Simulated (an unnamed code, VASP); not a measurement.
## AlAs in VASP and in the unnamed code

The input INCAR:

```
SYSTEM = AlAs
  PREC = Accurate
  ENCUT = 500
  EDIFF = 1E-6
  ISMEAR = 0
  SIGMA = 0.1
  LREAL = .False.
  LASPH = .True.
  NELM = 120
  ALGO = Normal
  ISIF = 2
  LWAVE = .False.
  LCHARG = .False.
  NBANDS = 11
  GGA_COMPAT = .False.
```

KPOINTS

```
Automatic mesh
0
Gamma
  6 6 6
  0 0 0
```

File POSCAR:

```
AlAs
1.0
    0.0000000000      2.8379008000      2.8379008000
    2.8379008000      0.0000000000      2.8379008000
    2.8379008000      2.8379008000      0.0000000000
Al As
1 1
Direct
    0.0000000000      0.0000000000      0.0000000000
    0.2500000000      0.2500000000      0.2500000000
```

Input for the unnamed code:

```yaml
crystal:
  lattice:
    - [0.0, 2.8379008, 2.8379008]
    - [2.8379008, 0.0, 2.8379008]
    - [2.8379008, 2.8379008, 0.0]
  atoms:
    - { symbol: Al, position: [0.0, 0.0, 0.0] }
    - { symbol: As, position: [0.25, 0.25, 0.25] }
basis:
  ecutwfc: 420
kpoints:
  mp_grid: { grid: [6, 6, 6] }
hamiltonian:
  xc: lda
  pseudopotentials: { kind: paw, paw: { folder: soft_1 } }
scf:
  occupations: { method: gaussian, width: 0.1 }
output:
  forces: true
  stress: true
  eigenvalues: true
```

Alike in both runs: task single point; functional LDA; k mesh 6 × 6 × 6; occupations gaussian, width 0.1 eV; no spin polarisation.

|  | VASP | unnamed code |
| --- | --- | --- |
| version | VASP 6.6.1 | unnamed code |
| potentials or method | VASP PAW LDA potentials, release 64 (Al, As), cutoff 500 eV | scalar-relativistic, plane waves, PAW |
| valence electrons in the cell | 8 | 18 |

```csv
,VASP,unnamed code,unnamed code less VASP
gap on the k mesh at the Fermi level (eV),1.35,1.36,+0.013
least direct gap on the mesh (eV),1.82,1.79,-0.033
pressure (GPa),-1.5,-1.8,-0.32
```

LDA's correlation is that of Perdew and Zunger in VASP and of Perdew and Wang (1992) in the unnamed code. VASP's potentials hold 8 valence electrons a cell and the unnamed code's 18, so a difference there can come from the potentials and not from the codes.

How long it took:

- unnamed code: 0.79 s of wall time on 2 threads of an Arm Neoverse V1, started by `dft run input.yaml --threads 2 --pin off --max-ram 5120MiB --backend cpu --events-out ev --progress --plain --runs-dir out`.

Each run was timed once on a shared host, so it is rough. A time includes anything else that the run computed. The unnamed code was a development build.
